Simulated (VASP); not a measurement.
A run of VASP 6.6.1:

POSCAR

```
PbO
1.0
    4.2603256528      0.0000000000      0.0000000000
   -2.1301628264      3.6895502438      0.0000000000
    0.0000000000      0.0000000000      5.2767563486
Pb O
2 2
Direct
    0.3333333333      0.6666666667      0.2500000000
    0.6666666667      0.3333333333      0.7500000000
    0.6666666667      0.3333333333      0.2500000000
    0.3333333333      0.6666666667      0.7500000000
```

The input INCAR.step1:

```
PREC = Accurate
ENCUT = 520
ISMEAR = 0
SIGMA = 0.01
LREAL = F
LASPH = T
NELM = 100
NBANDS = 28
GGA = PE
ALGO = Normal
EDIFF = 1E-4
LWAVE = T
LCHARG = F
```

The input INCAR.step2:

```
PREC = Accurate
ENCUT = 520
EDIFF = 1E-7
ISMEAR = 0
SIGMA = 0.01
LREAL = F
LASPH = T
NELM = 100
ALGO = Normal
ISIF = 2
LWAVE = F
LCHARG = T
METAGGA = R2SCAN
LMIXTAU = T
LELF = T
LVHAR = T
NBANDS = 28
ISTART = 1
```

KPOINTS

```
regular mesh
0
Gamma
  12 12 6
```

Potentials or basis: VASP PAW PBE potentials, release 64 (Pb_d, O).

Launch:

```sh
$ cat potpaw_PBE.64/Pb_d/POTCAR potpaw_PBE.64/O/POTCAR > POTCAR
$ cp INCAR.step1 INCAR
$ mpirun -np 1 vasp_std > vasp.out
$ cp INCAR.step2 INCAR
$ mpirun -np 1 vasp_std > vasp.out
```

Hardware: 1 thread of Intel(R) Xeon(R) Platinum 8375C CPU @ 2.90GHz (Ice Lake), on a shared host.

Task: How long does it take, and how much memory?

Result: Wall time 7.9 min on 1 thread of Intel(R) Xeon(R) Platinum 8375C CPU @ 2.90GHz (Ice Lake), on a shared host, peak memory 0.3 GiB. Counts: k points 76.
